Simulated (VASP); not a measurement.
# Br (I4/mmm) in VASP: notebook

Runs on Br. Level: PBE+D3(BJ). Tasks: single point.

All numbers are computed with VASP 6.6.1; they aren't measurements. Logs are shortened: lines on timing, memory, paths and dates and some standing lists are left out, and cuts for length are marked.

**1. The cell of the first run**

Symmetry: I4/mmm, No. 139, tetragonal system. The conventional cell has a = 2.748 Å, b = 2.748 Å, c = 7.106 Å, α = 90.00°, β = 90.00°, γ = 90.00°. Br (site symmetry 4/mmm) has 4 Br at 2.75 Å within 3.6 Å.

**2. Single point, PBE+D3(BJ)**

The input, INCAR:

```
SYSTEM = Br
PREC = Accurate
ENCUT = 520
EDIFF = 1E-6
ISMEAR = 0
SIGMA = 0.15
LREAL = .False.
LASPH = .True.
NELM = 80
ALGO = Normal
ISIF = 2
LWAVE = .False.
LCHARG = .False.
GGA = PE
IVDW = 12
NBANDS = 10
```

The input, KPOINTS:

```
Automatic mesh
0
Gamma
  22 22 22
  0 0 0
```

The input, POSCAR:

```
Br
1.0
   -1.3742500000      1.3742500000      3.5532137791
    1.3742500000     -1.3742500000      3.5532137791
    1.3742500000      1.3742500000     -3.5532137791
Br
1
Direct
    0.0000000000      0.0000000000      0.0000000000
```

Potentials or basis: VASP PAW PBE potentials, release 64 (Br).

Launch:

```bash
> cat potpaw_PBE.64/Br/POTCAR > POTCAR
> mpirun -np 1 vasp_std > vasp.out
```

OUTCAR:

```text
SYSTEM = Br
   PREC = Accurate
   ENCUT = 520
   EDIFF = 1E-6
   ISMEAR = 0
   LREAL = .False.
   LASPH = .True.
   NELM = 80
   ISIF = 2
   GGA = PE
   IVDW = 12
 IVDW          = 12

 ion  position               nearest neighbor table
   1  0.000  0.000  0.000-

  LATTYP: Found a body centered tetragonal cell.
 ALAT       =     2.7485000000
 C/A-ratio  =     2.5855657843

  Lattice vectors:

 A1 = (  -1.3742500000,   1.3742500000,   3.5532137791)
 A2 = (   1.3742500000,  -1.3742500000,   3.5532137791)
 A3 = (   1.3742500000,   1.3742500000,  -3.5532137791)

Analysis of symmetry for initial positions (statically):
=====================================================================
 Subroutine PRICEL returns:
 Original cell was already a primitive cell.

 Routine SETGRP: Setting up the symmetry group for a
 body centered tetragonal supercell.

 Subroutine GETGRP returns: Found 16 space group operations
 (whereof 16 operations were pure point group operations)
 out of a pool of 16 trial point group operations.

The static configuration has the point symmetry D_4h.

Analysis of symmetry for dynamics (positions and initial velocities):
=====================================================================
 Subroutine PRICEL returns:
 Original cell was already a primitive cell.

 Routine SETGRP: Setting up the symmetry group for a
 body centered tetragonal supercell.

 Subroutine GETGRP returns: Found 16 space group operations
 (whereof 16 operations were pure point group operations)
 out of a pool of 16 trial point group operations.

The dynamic configuration has the point symmetry D_4h.

 Subroutine INISYM returns: Found 16 space group operations
 (whereof 16 operations are pure point group operations),
 and found     1 'primitive' translations

----------------------------------------------------------------------------------------

                                     Primitive cell

  volume of cell :      26.8419

  direct lattice vectors                    reciprocal lattice vectors
    -1.374250000  1.374250000  3.553213779     0.000000000  0.363834819  0.140717680
     1.374250000 -1.374250000  3.553213779     0.363834819  0.000000000  0.140717680
     1.374250000  1.374250000 -3.553213779     0.363834819  0.363834819  0.000000000

  length of vectors
     4.049994356  4.049994356  4.049994356     0.390099014  0.390099014  0.514540135

  position of ions in fractional coordinates (direct lattice)
     0.000000000  0.000000000  0.000000000

  ion indices of the primitive-cell ions
   primitive index   ion index
                 1           1

----------------------------------------------------------------------------------------

 KPOINTS: Automatic mesh

Automatic generation of k-mesh.
 Grid dimensions read from file:
 generate k-points for:   22   22   22

 Generating k-lattice:

  Cartesian coordinates                     Fractional coordinates (reciprocal lattice)
     0.000000000  0.016537946  0.006396258     0.045454545  0.000000000 -0.000000000
     0.016537946  0.000000000  0.006396258     0.000000000  0.045454545 -0.000000000
     0.016537946  0.016537946  0.000000000     0.000000000  0.000000000  0.045454545

  Length of vectors
     0.017731773  0.017731773  0.023388188

  Shift w.r.t. Gamma in fractional coordinates (k-lattice)
     0.000000000  0.000000000  0.000000000

 Subroutine IBZKPT returns following result:
 ===========================================

 Found    834 irreducible k-points:

 Following reciprocal coordinates:
            Coordinates               Weight
  0.000000  0.000000  0.000000      1.000000
  0.045455 -0.000000  0.000000      8.000000
  0.090909 -0.000000  0.000000      8.000000
  0.136364 -0.000000  0.000000      8.000000
  0.181818  0.000000  0.000000      8.000000
  0.227273  0.000000  0.000000      8.000000
[... 16 lines left out ...]
  0.500000  0.045455  0.000000     16.000000
 -0.454545  0.045455  0.000000     16.000000
 [... further k-points ...]
   k-points           NKPTS =    834   k-points in BZ     NKDIM =    834   number of bands    NBANDS=     10
   number of dos      NEDOS =    301   number of ions     NIONS =      1
   total plane-waves  NPLWV =  27000
   dimension x,y,z NGX =    30 NGY =   30 NGZ =   30
   dimension x,y,z NGXF=    60 NGYF=   60 NGZF=   60
   ions per type =               1
   NGX,Y,Z   is equivalent  to a cutoff of  12.31, 12.31, 12.31 a.u.
   NGXF,Y,Z  is equivalent  to a cutoff of  24.63, 24.63, 24.63 a.u.
 SYSTEM =  Br
   PREC   = accura    normal or accurate (medium, high low for compatibility)
   ISTART =      0    job   : 0-new  1-cont  2-samecut
   ICHARG =      2    charge: 1-file 2-atom 10-const
   ISPIN  =      1    spin polarized calculation?
   LNONCOLLINEAR =      F non collinear calculations
   LSORBIT =      F    spin-orbit coupling
   LASPH  =      T    aspherical Exc in radial PAW
   ENCUT  =  520.0 eV  38.22 Ry    6.18 a.u.   7.53  7.53  7.53*2*pi/ulx,y,z
   NELM   =     80;   NELMIN=  2; NELMDL= -5     # of ELM steps
   EDIFF  = 0.1E-05   stopping-criterion for ELM
   LREAL  =      F    real-space projection
   EDIFFG = 0.1E-04   stopping-criterion for IOM
   NSW    =      0    number of steps for IOM
   IBRION =     -1    ionic relax: 0-MD 1-quasi-New 2-CG
   NFREE  =      0    steps in history (QN), initial steepest desc. (CG)
   ISIF   =      2    stress and relaxation
   ISYM   =      2    0-nonsym 1-usesym 2-fastsym
   POTIM  = 0.5000    time-step for ionic-motion
   TEBEG  =    0.0;   TEEND  =   0.0 temperature during run
   PSTRESS=    0.0 pullay stress
   NELECT =       7.0000    total number of electrons
   NUPDOWN=      -1.0000    fix difference up-down
   EMIN   =  10.00;   EMAX   =-10.00  energy-range for DOS
   EFERMI =   0.00;   METHOD = LEGACY
   ISMEAR =     0;   SIGMA  =   0.15  broadening in eV -4-tet -1-fermi 0-gaus
   EFERMI_NEDOS =   21; number of points for ismear=-14 and -15
   IALGO  =     38    algorithm
   IMIX   =      4    mixing-type and parameters
     AMIX     =   0.40;   BMIX     =  1.00
     AMIX_MAG =   1.60;   BMIX_MAG =  1.00
  volume/ion in A,a.u.               =      26.84       181.14
  Fermi-wavevector in a.u.,A,eV,Ry     =   1.045931  1.976524 14.884402  1.093973
  Thomas-Fermi vector in A             =   2.180748
   LORBIT       =      0    0 simple, 1 ext, 2 COOP (PROOUT), +10 PAW based schemes
   GGA     = PE    functional components
   LHFCALC =     F    Hartree Fock is set to
   AEXX    =    0.0000 exact exchange contribution
   IVDW    =    12    specifies the selected vdW correction
   LEPSILON=     F    determine dielectric tensor
   LRPA    =     F    only Hartree local field effects (RPA)
 non-spin polarized calculation
 Gauss-broadening in eV      SIGMA  =   0.15
  energy-cutoff  :      520.00
  volume of cell :       26.84
 maximum number of plane-waves:       741
   NGX = 15   NGY = 15   NGZ = 15

 number of electron       7.0000000 magnetization

 Free energy of the ion-electron system (eV)
  ---------------------------------------------------
  ext. energy  EPLUGINS =         0.00000000
  ---------------------------------------------------
  free energy    TOTEN  =        -1.39081637 eV

  energy without entropy =       -1.38573749  energy(sigma->0) =       -1.38827693

 E-fermi :   2.4739     XC(G=0):  -8.9591

 val. band max:        2.4611605823   @ k =   0.3182   0.1364   0.0000
 cond. band min:       2.4744493258   @ k =  -0.1818  -0.2727   0.1818
 fundamental gap:      0.0132887435
 Fermi energy:         2.4738599096

 k-point     1 :       0.0000    0.0000    0.0000
  band No.  band energies     occupation
      1     -14.6535      2.00000
      2      -0.4921      2.00000
      3       3.5338      0.00000
      4       3.5338      0.00000
      5       7.3822      0.00000
      6      11.9811      0.00000
      7      12.9374      0.00000
      8      18.6903      0.00000
      9      18.6903      0.00000
     10      19.2192      0.00000

 k-point     2 :       0.0455   -0.0000    0.0000
  band No.  band energies     occupation
      1     -14.6234      2.00000
      2      -0.4867      2.00000
      3       3.2576      0.00000
      4       3.5530      0.00000
      5       7.4640      0.00000
      6      12.1498      0.00000
      7      13.1247      0.00000
      8      17.5855      0.00000
      9      18.7341      0.00000
     10      19.9132      0.00000

 k-point     3 :       0.0909   -0.0000    0.0000
  band No.  band energies     occupation
      1     -14.5337      2.00000
      2      -0.4702      2.00000
      3       2.5419      0.52096
      4       3.6097      0.00000
      5       7.6898      0.00000
      6      12.4254      0.00000
      7      13.8138      0.00000
      8      16.2205      0.00000
      9      18.8644      0.00000
     10      20.3371      0.00000

 k-point     4 :       0.1364   -0.0000    0.0000
  band No.  band energies     occupation
      1     -14.3871      2.00000
      2      -0.4424      2.00000
      3       1.5900      2.00000
      4       3.7010      0.00000
      5       8.0294      0.00000
      6      12.6475      0.00000
      7      14.7415      0.00000
      8      15.1683      0.00000
      9      19.0781      0.00000
     10      20.6648      0.00000
[... 222 lines left out ...]
 k-point    22 :       0.4545    0.0455    0.0000
  band No.  band energies     occupation
      1     -12.6497      2.00000
      2      -4.1630      2.00000
      3       0.0926      2.00000
      4       4.3846      0.00000
      5       8.3940      0.00000
      6      14.8233      0.00000
      7      14.9507      0.00000
      8      16.9934      0.00000
      9      17.4584      0.00000
     10      20.6772      0.00000

 k-point    23 :       0.5000    0.0455    0.0000
  band No.  band energies     occupation
      1     -12.5939      2.00000
      2      -4.2893      2.00000
      3       0.1449      2.00000
      4       4.4150      0.00000
      5       8.3033      0.00000
      6      14.8758      0.00000
      7      15.0705      0.00000
      8      16.9102      0.00000
      9      17.2912      0.00000
     10      20.5689      0.00000

 k-point    24 :      -0.4545    0.0455    0.0000
  band No.  band energies     occupation
      1     -12.6584      2.00000
      2      -4.1528      2.00000
      3       0.1570      2.00000
      4       4.3892      0.00000
      5       8.3844      0.00000
      6      14.1541      0.00000
      7      14.9208      0.00000
      8      16.9364      0.00000
      9      18.2392      0.00000
     10      20.6726      0.00000

 [... further k-points ...]

------------------------ aborting loop because EDIFF is reached ----------------------------------------

 Edisp (eV)   -0.26996

 E8    (eV) :    -0.1067

  FORCE on cell =-STRESS in cart. coord.  units (eV):
  Direction    XX          YY          ZZ          XY          YZ          ZX
  --------------------------------------------------------------------------------------
  -------------------------------------------------------------------------------------
  Total       1.12200     1.12200    -0.01437     0.00000     0.00000    -0.00000
  in kB      66.97154    66.97154    -0.85800     0.00000     0.00000    -0.00000
  external pressure =       44.36 kB  Pullay stress =        0.00 kB

 VOLUME and BASIS-vectors are now :
 -----------------------------------------------------------------------------
  energy-cutoff  :      520.00
  volume of cell :       26.84
      direct lattice vectors                 reciprocal lattice vectors
    -1.374250000  1.374250000  3.553213779     0.000000000  0.363834819  0.140717680
     1.374250000 -1.374250000  3.553213779     0.363834819  0.000000000  0.140717680
     1.374250000  1.374250000 -3.553213779     0.363834819  0.363834819  0.000000000

 POSITION                                       TOTAL-FORCE (eV/Angst)
 -----------------------------------------------------------------------------------
      0.00000      0.00000      0.00000         0.000000     -0.000000      0.000000
 -----------------------------------------------------------------------------------
    total drift:                                0.000000      0.000000     -0.000000

  FREE ENERGIE OF THE ION-ELECTRON SYSTEM (eV)
  ---------------------------------------------------
  free  energy   TOTEN  =        -1.6607775547 eV

  energy  without entropy=       -1.6556986759  energy(sigma->0) =       -1.65823812
```

It took 3.6 min on 1 thread of Intel Xeon Platinum 8488C (Sapphire Rapids), shared host; peak memory 0.34 GiB.

Results:

- Free energy: -1.6608 eV
- Pressure: 4.4 GPa
- Band gap on the k mesh: zero (an odd number of electrons rules out a gap without spin polarisation)
- Dispersion energy per atom: -0.270 eV

Caveat: the stress differs along the axes, from -0 to 7 GPa; an odd number of electrons without spin polarisation forces a metal; a magnetic or distorted state may lie lower.

**3. Single point, PBE+D3(BJ)**

This run uses another cell than the first one, of 27.11 Å³/atom.

The input, INCAR:

```
SYSTEM = Br
  PREC = Accurate
  ENCUT = 520
  EDIFF = 1E-6
  ISMEAR = 0
  SIGMA = 0.15
  LREAL = .False.
  LASPH = .True.
  NELM = 80
  ALGO = Normal
  ISIF = 2
  LWAVE = .False.
  LCHARG = .False.
  GGA = PE
  IVDW = 12
  NBANDS = 10
```

The input, KPOINTS:

```
regular mesh
0
Gamma
  22 22 22
  0 0 0
```

The input, POSCAR:

```
Br
1.0
   -1.4927500000      1.4927500000      3.0415500000
    1.4927500000     -1.4927500000      3.0415500000
    1.4927500000      1.4927500000     -3.0415500000
Br
1
Direct
    0.0000000000      0.0000000000      0.0000000000
```

Potentials or basis: VASP PAW PBE potentials, release 64 (Br).

Launch:

```bash
> cat potpaw_PBE.64/Br/POTCAR > POTCAR
> mpirun -np 1 vasp_std > vasp.out
```

Wall time 3.3 min (1 thread of Intel Xeon Platinum 8488C (Sapphire Rapids), shared host); peak memory 0.33 GiB.

Results (log left out):

```yaml
Free_energy: -1.5833 eV
Pressure: -2.3 GPa
Band_gap_on_the_k_mesh: zero (an odd number of electrons rules out a gap without spin polarisation)
Dispersion_energy_per_atom: -0.273 eV
```

Stress tensor (GPa, compression positive):
```
-5.96  0.00  0.00
 0.00 -5.96  0.00
 0.00  0.00  4.87
```

Levels at points of the mesh, in eV from the Fermi level:
```csv
k point,band 2,band 3,band 4,band 5,band 6,band 7
"(0.00, 0.00, 0.00)",-0.51,0.95,0.95,7.12,10.59,11.36
"(0.50, 0.00, 0.00)",-4.97,-1.20,1.42,7.11,11.67,14.46
"(0.50, 0.50, 0.00)",-4.01,-3.13,-0.57,6.01,7.97,15.43
"(0.50, 0.50, 0.50)",-4.33,0.40,0.40,8.48,9.09,14.97
```

Caveat: the stress differs along the axes, from -6 to 5 GPa; an odd number of electrons without spin polarisation forces a metal; a magnetic or distorted state may lie lower.

**4. Single point, PBE+D3(BJ)**

This run uses another cell than the first one, of 27.17 Å³/atom.

The input, INCAR:

```
SYSTEM = Br
ALGO     = Normal         ! electronic algorithm
EDIFF    = 1E-6           ! SCF threshold, eV
ENCUT    = 520            ! plane-wave cutoff, eV
GGA      = PE             ! functional
ISIF     = 2              ! what is computed and relaxed
ISMEAR   = 0              ! smearing method
IVDW     = 12             ! dispersion correction
LASPH    = .TRUE.         ! aspherical terms in the spheres
LCHARG   = .TRUE.         ! write CHGCAR
LELF     = .TRUE.         ! ELF
LREAL    = .FALSE.        ! projectors in reciprocal space
LVHAR    = .TRUE.       
LWAVE    = .FALSE.        ! write WAVECAR
NBANDS   = 10             ! bands
NELM     = 60             ! most SCF steps
PREC     = Accurate       ! precision mode
SIGMA    = 0.15           ! smearing width, eV
```

The input, KPOINTS:

```
k-points
0
G
  22 22 22
  0 0 0
```

The input, POSCAR:

```
Br
1.0
   -1.3505500000      1.3505500000      3.7237500000
    1.3505500000     -1.3505500000      3.7237500000
    1.3505500000      1.3505500000     -3.7237500000
Br
1
Direct
    0.0000000000      0.0000000000      0.0000000000
```

Launch:

```bash
> cat potpaw_PBE.64/Br/POTCAR > POTCAR
> mpirun -np 1 vasp_std > vasp.out
```

Wall time 3.9 min (1 thread of Intel Xeon Platinum 8488C (Sapphire Rapids), shared host); peak memory 0.34 GiB.

The run converged. Its results:

```
Free energy                : -1.6053 eV
Pressure                   : 7.0 GPa
Band gap on the k mesh     : zero (an odd number of electrons rules out a gap without spin polarisation)
Dispersion energy per atom : -0.264 eV
```

Stress tensor (GPa, compression positive):
```
10.94  0.00  0.00
 0.00 10.94  0.00
 0.00  0.00 -0.90
```

Levels at points of the mesh, in eV from the Fermi level:
```tsv
k point	band 2	band 3	band 4	band 5	band 6	band 7
(0.00, 0.00, 0.00)	-3.61	1.11	1.11	4.32	9.29	10.47
(0.50, 0.00, 0.00)	-7.27	-2.59	2.37	5.52	12.04	12.25
(0.50, 0.50, 0.00)	-5.52	-5.33	-0.89	4.46	8.03	11.41
(0.50, 0.50, 0.50)	-5.48	1.00	1.00	8.95	9.84	10.67
```

Caveat: the stress differs along the axes, from -1 to 11 GPa; an odd number of electrons without spin polarisation forces a metal; a magnetic or distorted state may lie lower.

(Part 1 of 2 ends here.)
